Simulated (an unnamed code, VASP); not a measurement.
# One calculation of PtSO, two programs

Contents of POSCAR:

```
PtSO
1.0
    3.3429149168      0.0000000000      0.0000000000
   -1.6714574584      2.8950492407      0.0000000000
    0.0000000000      0.0000000000     29.1078253048
Pt O S
1 1 1
Direct
    0.0000000000      0.0000000000      0.3119033094
    0.3333333333      0.6666666667      0.3450409456
    0.6666666667      0.3333333333      0.2706413587
```

INCAR.step1

```
SYSTEM = PtSO
ALGO = Normal
DIPOL = 0.5 0.5 0.309
EDIFF = 1E-4
ENCUT = 520
GGA = PE
IDIPOL = 3
ISMEAR = 0
LASPH = .TRUE.
LCHARG = .FALSE.
LDIPOL = .TRUE.
LREAL = .FALSE.
LWAVE = .TRUE.
NBANDS = 18
NELM = 100
PREC = Accurate
SIGMA = 0.01
```

Contents of INCAR.step2:

```
SYSTEM = PtSO
ALGO = Normal
DIPOL = 0.5 0.5 0.309
EDIFF = 1E-6
ENCUT = 520
IDIPOL = 3
ISIF = 2
ISMEAR = 0
ISTART = 1
LASPH = .TRUE.
LCHARG = .TRUE.
LDIPOL = .TRUE.
LELF = .TRUE.
LMIXTAU = .TRUE.
LREAL = .FALSE.
LVACPOTAV = .TRUE.
LVHAR = .TRUE.
LWAVE = .FALSE.
METAGGA = R2SCAN
NBANDS = 18
NELM = 100
PREC = Accurate
SIGMA = 0.01
```

KPOINTS

```
k-points
0
G
  6 6 1
  0 0 0
```

Input for the unnamed code:

```yaml
crystal:
  lattice:
    - [3.3429149168, 0.0, 0.0]
    - [-1.6714574584, 2.8950492407, 0.0]
    - [0.0, 0.0, 29.1078253048]
  atoms:
    - { symbol: Pt, position: [0.0, 0.0, 0.3119033094] }
    - { symbol: O, position: [0.3333333333, 0.6666666667, 0.3450409456] }
    - { symbol: S, position: [0.6666666667, 0.3333333333, 0.2706413587] }
  periodic: [true, true, false]
kpoints:
  mp_grid: { grid: [6, 6, 1] }
hamiltonian:
  xc: r2scan
scf:
  occupations: { method: fixed }
output:
  optics:
    e_range: [0, 13]
    de: 0.05
    sigma: 0.1
    bands: { spectra_wanted_up_to: 13 }
```

Alike in both runs: task single point; functional r2SCAN; k mesh 6 × 6 × 1; no spin polarisation.

|  | VASP | unnamed code |
| --- | --- | --- |
| version | VASP 6.6.1 | unnamed code |
| potentials or method | VASP PAW PBE potentials, release 64 (Pt, O, S) | plane waves, PAW |
| plane-wave cutoff (eV) | 520 | 500 |
| occupations | gaussian, width 0.01 eV | fixed |
| valence electrons in the cell | 22 | 30 |

The unnamed code gave:

```
gap on the k mesh at the Fermi level (eV) : 1.53
```

What did VASP give for the same quantities?

gap on the k mesh at the Fermi level (eV): 1.50.

VASP's potentials were made for PBE, not for r2SCAN. VASP's potentials hold 22 valence electrons a cell and the unnamed code's 30, so a difference there can come from the potentials and not from the codes.

Neither program's run includes spin-orbit coupling.

How long it took:

- unnamed code: 30 s of wall time on 2 threads of an AMD EPYC 7R13 (Zen 3), started by `dft run input.yaml --threads 2 --pin off --max-ram 20275MiB --backend cpu --events-out ev --progress --plain --runs-dir out`.

Each run was timed once on a shared host, so it is rough. A time includes anything else that the run computed. The unnamed code was a development build. These times show the scale of the cost.
